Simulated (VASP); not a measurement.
Set up this calculation in VASP 6.6.1, as the native input.

* Task: relaxation of cell and atoms
* Functional: PBE
* Potentials or basis: VASP PAW PBE potentials, release 64 (Pt, F)
* Cutoff: 600 eV
* k mesh: 3 × 3 × 3
* Occupations: gaussian, width 0.15 eV
* Spin: no spin polarisation
* Dipole correction: no
* Further INCAR settings: ALGO = Normal; EDIFF = 1e-07; IBRION = 2; EDIFFG = -0.08; NSW = 36; ISIF = 3

The structure of PtF2 lies in POSCAR:

```
PtF2
1.0
   -2.6334633400      2.6334633400      3.2356331700
    2.6334633400     -2.6334633400      3.2356331700
    2.6334633400      2.6334633400     -3.2356331700
Pt F
2 4
Direct
    0.4908106300      0.4908106300      0.0000000000
    0.2408106300      0.7408106300      0.5000000000
    0.9134773800      0.9134773800      0.0000000000
    0.6634773800      0.1634773800      0.5000000000
    0.7207325400      0.7207325400      0.0000000000
    0.4707325400      0.9707325400      0.5000000000
```

The cell was generated, and may not be a known phase.

These files were run (other wordings do the same):

INCAR

```
SYSTEM = PtF2
PREC = Accurate
ENCUT = 600
EDIFF = 1E-7
ISMEAR = 0
SIGMA = 0.15
LREAL = .False.
LASPH = .True.
NELM = 120
ALGO = Normal
ISIF = 3
LWAVE = .False.
LCHARG = .False.
GGA = PE
IBRION = 2
NSW = 36
EDIFFG = -0.08
GGA_COMPAT = .False.
NELMIN = 4
```

KPOINTS

```
regular mesh
0
Gamma
  3 3 3
  0 0 0
```

Potentials or basis: VASP PAW PBE potentials, release 64 (Pt, F).

Run with:

```console
$ cat potpaw_PBE.64/Pt/POTCAR potpaw_PBE.64/F/POTCAR > POTCAR
$ mpirun -np 1 vasp_std > vasp.out
```

Results of the run:

* Relaxed volume: 13.88 Å³/atom
* Relaxed cell: a = 4.868 Å, b = 4.868 Å, c = 4.868 Å, α = 118.52°, β = 118.52°, γ = 92.58°
* Space group after relaxing (to 0.1 Å): I4_1/amd (No. 141)
* Pressure after relaxing: 0.5 GPa
* Largest force after relaxing: 0.055 eV/Å
* Band gap on the k mesh: zero (bands 24 and 25 overlap by 0.23 eV)

Caveat: the k points lie up to 0.52 Å⁻¹ apart in the final cell; the standard files for N, O and F lose accuracy on very short bonds; spin-orbit coupling is left out, which moves the levels of the heavy elements; the relaxation stopped at a loose force limit of 0.08 eV/Å, so its end isn't a converged minimum.

Run time: 13 min on 1 thread of Intel(R) Xeon(R) Processor (Emerald Rapids) (shared host), peak memory 0.25 GiB.
